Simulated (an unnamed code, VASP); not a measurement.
## Two plane-wave programs on Ge5S

```
Ge S
1.0
     7.85111    0.00000    0.00000
     0.00000    7.85111    0.00000
     0.00000    0.00000    2.52512
Ge S
5 1
Direct
  0.83776 0.50000 0.00000
  0.16224 0.50000 0.00000
  0.50000 0.83776 0.00000
  0.50000 0.16224 0.00000
  0.50000 0.50000 0.00000
  0.00000 0.00000 0.50000
```

Alike in both runs: functional PBE; k mesh 6 × 6 × 14; occupations gaussian, width 0.1 eV; no spin polarisation.

The unnamed code relaxed the structure, and its values are those at the end. VASP's run is a single point on that final structure, the one shown.

```csv
,VASP,unnamed code
version,VASP 6.6.1,unnamed code
potentials or method,"VASP PAW PBE potentials, release 64 (Ge_d, S)","scalar-relativistic, plane waves, PAW"
plane-wave cutoff (eV),520,420
valence electrons in the cell,76,76
```

|  | VASP | unnamed code | unnamed code less VASP |
| --- | --- | --- | --- |
| gap on the k mesh at the Fermi level (eV) | none | none | - |
| pressure (GPa) | 0.1 | 0.0 | -0.05 |

A gap of «none» marks a metal or a gap that the smearing closes. With one functional, cell and mesh, what is left measures potentials, basis and numerics.

Run times:

|  | unnamed code | VASP |
| --- | --- | --- |
| wall time | 295 s | not given |
| run on | 1 thread | 1 core |
| processor | Intel Xeon Platinum 8259CL (Skylake/Cascade Lake) | Intel Xeon Platinum 8259CL (Skylake/Cascade Lake) |
| launch command | `dft run input.yaml --threads 1 --pin off --max-ram 2560MiB --backend cpu --events-out ev --progress --plain --runs-dir out` | `mpirun -np 1 vasp_std > vasp.out` |

Each time is that of a single run on a host shared with other jobs, which can slow it. The unnamed code's time covers its whole relaxation, of 5 steps. The unnamed code was a development build. These times show the scale of the cost.
